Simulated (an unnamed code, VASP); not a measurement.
Two plane-wave programs on SnTe

The input INCAR:

```
SYSTEM = SnTe
PREC = Accurate
ENCUT = 500
EDIFF = 1E-6
ISMEAR = 0
SIGMA = 0.03
LREAL = .FALSE.
LASPH = .TRUE.
NELM = 120
ALGO = Normal
ISIF = 2
LWAVE = .FALSE.
LCHARG = .FALSE.
GGA = PS
NBANDS = 17
GGA_COMPAT = .FALSE.
```

KPOINTS

```
Automatic mesh
0
G
  10 10 10
  0 0 0
```

The input POSCAR:

```
SnTe
1.0
    0.0000000000      3.3143250000      3.0775875000
    3.3143250000      0.0000000000      3.0775875000
    3.3143250000      3.3143250000      0.0000000000
Sn Te
1 1
Direct
    0.0000000000      0.0000000000      0.0000000000
    0.5000000000      0.5000000000      0.5000000000
```

Input for the unnamed code:

```yaml
crystal:
  lattice:
    - [0.0, 3.314325, 3.0775875]
    - [3.314325, 0.0, 3.0775875]
    - [3.314325, 3.314325, 0.0]
  atoms:
    - { symbol: Sn, position: [0.0, 0.0, 0.0] }
    - { symbol: Te, position: [0.5, 0.5, 0.5] }
basis:
  ecutwfc: 420
kpoints:
  mp_grid: { grid: [10, 10, 10] }
hamiltonian:
  xc: pbesol
scf:
  occupations: { method: gaussian, width: 0.03 }
output:
  forces: true
  stress: true
  eigenvalues: true
```

Change from the starting cell: strain +0.050 along x and y, -0.025 along z, atoms carried along.

Alike in both runs: task single point; functional PBEsol; k mesh 10 × 10 × 10; occupations gaussian, width 0.03 eV; no spin polarisation.

|  | VASP | unnamed code |
| --- | --- | --- |
| version | VASP 6.6.1 | unnamed code |
| potentials or method | VASP PAW PBE potentials, release 64 (Sn_d, Te) | scalar-relativistic, plane waves, PAW |
| plane-wave cutoff (eV) | 500 | 420 |
| valence electrons in the cell | 20 | 30 |

```csv
,VASP,unnamed code,unnamed code less VASP
gap on the k mesh at the Fermi level (eV),0.14,0.14,-0.003
least direct gap on the mesh (eV),0.14,0.14,-0.003
pressure (GPa),-2.7,-2.6,+0.02
"traceless stress, the component that is largest in VASP (GPa)",5.31,5.28,-0.022
```

VASP's potentials were made for PBE, not for PBEsol. The functional is the same, so the differences come from potentials, cutoffs and numerics. VASP's potentials hold 20 valence electrons a cell and the unnamed code's 30, so a difference there can come from the potentials and not from the codes.

Spin-orbit coupling is off throughout.

How long it took:

- unnamed code: 6.3 s of wall time on 1 thread of an Arm Neoverse V2, started by `dft run input.yaml --threads 1 --pin off --max-ram 2560MiB --backend cpu --events-out ev --progress --plain --runs-dir out`.

Each run was timed once on a shared host, so it is rough. A time includes anything else that the run computed. The unnamed code was a development build. These times show the scale of the cost.
